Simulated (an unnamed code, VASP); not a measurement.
Ni in VASP and in the unnamed code

INCAR

```
PREC = Accurate
ENCUT = 600
EDIFF = 1E-6
ISMEAR = 1
SIGMA = 0.03
LREAL = False
LASPH = True
NELM = 120
ALGO = Normal
ISIF = 2
LWAVE = False
LCHARG = False
NBANDS = 11
GGA_COMPAT = False
```

KPOINTS

```
Automatic mesh
0
Gamma
  16 16 16
```

POSCAR

```
Ni
1.0
    0.0000000000      1.7104399105      1.7104399105
    1.7104399105      0.0000000000      1.7104399105
    1.7104399105      1.7104399105      0.0000000000
Ni
1
Direct
    0.0000000000      0.0000000000      0.0000000000
```

Input for the unnamed code:

```yaml
crystal:
  lattice:
    - [0.0, 1.7104399105, 1.7104399105]
    - [1.7104399105, 0.0, 1.7104399105]
    - [1.7104399105, 1.7104399105, 0.0]
  atoms:
    - { symbol: Ni, position: [0.0, 0.0, 0.0] }
hamiltonian:
  xc: lda
  pseudopotentials:
    kind: paw
    paw:
      Ni: "pseudopotentials/Ni.paw"
basis:
  ecutwfc: 420
  fft_grid_basis: typed
kpoints:
  mp_grid: { grid: [16, 16, 16], shift: [0, 0, 0] }
magnetization:
  spin_polarized: false
scf:
  occupations: { method: cold, width: 0.03 }
  lower_state_search: "off"
output:
  stress: true
  write_density: true
  write_potential: true
  elf: true
  volumetric_format: npy
```

Alike in both runs: task single point; functional LDA; k mesh 16 × 16 × 16; no spin polarisation.

|  | VASP | unnamed code |
| --- | --- | --- |
| version | VASP 6.6.1 | unnamed code |
| potentials or method | VASP PAW LDA potentials, release 64 (Ni), cutoff 600 eV | plane waves (420 eV) with PAW, scalar-relativistic |
| occupations | methfessel-paxton of order 1, width 0.03 eV | cold, width 0.03 eV |
| valence electrons in the cell | 10 | 18 |

The unnamed code gave:

| Item | Value |
| --- | --- |
| pressure (GPa) | -0.7 |

Question: What did VASP give for the same quantities?

Answer: Pressure (GPa): -0.8.

LDA's correlation is that of Perdew and Zunger in VASP and of Perdew and Wang (1992) in the unnamed code. VASP's potentials hold 10 valence electrons a cell and the unnamed code's 18, so a difference there can come from the potentials and not from the codes.

Run times:

|  | VASP | unnamed code |
| --- | --- | --- |
| wall time | not given | 1.4 s |
| run on | 1 core | 2 threads |
| processor | Intel Xeon 6975P-C | Arm Neoverse V1 |
| launch command | `mpirun -np 1 vasp_std > vasp.out` | `dft run input.yaml --threads 2 --pin off --max-ram 5120MiB --backend cpu --events-out ev --progress --plain --runs-dir out` |

Each time is that of a single run on a host shared with other jobs, which can slow it. A time includes anything else that the run computed. The unnamed code was a development build. These times show the scale of the cost.
